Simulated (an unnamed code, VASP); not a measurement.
## Two plane-wave programs on H2Rh

```
H Rh
1.0
    -1.34894    1.34894    3.30913
     1.34894   -1.34894    3.30913
     1.34894    1.34894   -3.30913
H Rh
2 1
Direct
  0.66500 0.66500 0.00000
  0.33500 0.33500 0.00000
  0.00000 0.00000 0.00000
```

Alike in both runs: task relaxation of cell and atoms; functional PBE; k mesh 8 × 8 × 8; occupations gaussian, width 0.1 eV; no spin polarisation.

```csv
,VASP,unnamed code
version,VASP 6.6.1,unnamed code
potentials or method,"VASP PAW PBE potentials, release 64 (H, Rh_pv), cutoff 600 eV","scalar-relativistic, plane waves, PAW"
valence electrons in the cell,17,19
```

|  | VASP | unnamed code | unnamed code less VASP |
| --- | --- | --- | --- |
| gap on the k mesh at the Fermi level, each at its own relaxed structure (eV) | none | none | - |
| relaxed volume (Å³/atom) | 6.66 | 6.66 | -0.001 |
| relaxed cell length with the largest relative difference (Å) | 3.210 | 3.212 | +0.0018 |

A gap of «none» marks a metal or a gap that the smearing closes. VASP's potentials hold 17 valence electrons a cell and the unnamed code's 19, so a difference there can come from the potentials and not from the codes.

The k mesh is coarse, so the values compare programs but aren't converged. Noted on VASP's run: the volume moved by over 15 %.

Cost of the runs:

- unnamed code: 10 s of wall time on 1 thread of an Arm Neoverse V2, started by `dft run input.yaml --threads 1 --pin off --max-ram 2560MiB --backend cpu --events-out ev --progress --plain --runs-dir out`.

Each run was timed once on a shared host, so it is rough. The unnamed code's time covers its whole relaxation, of 8 steps. The unnamed code was a development build. These times show the scale of the cost.
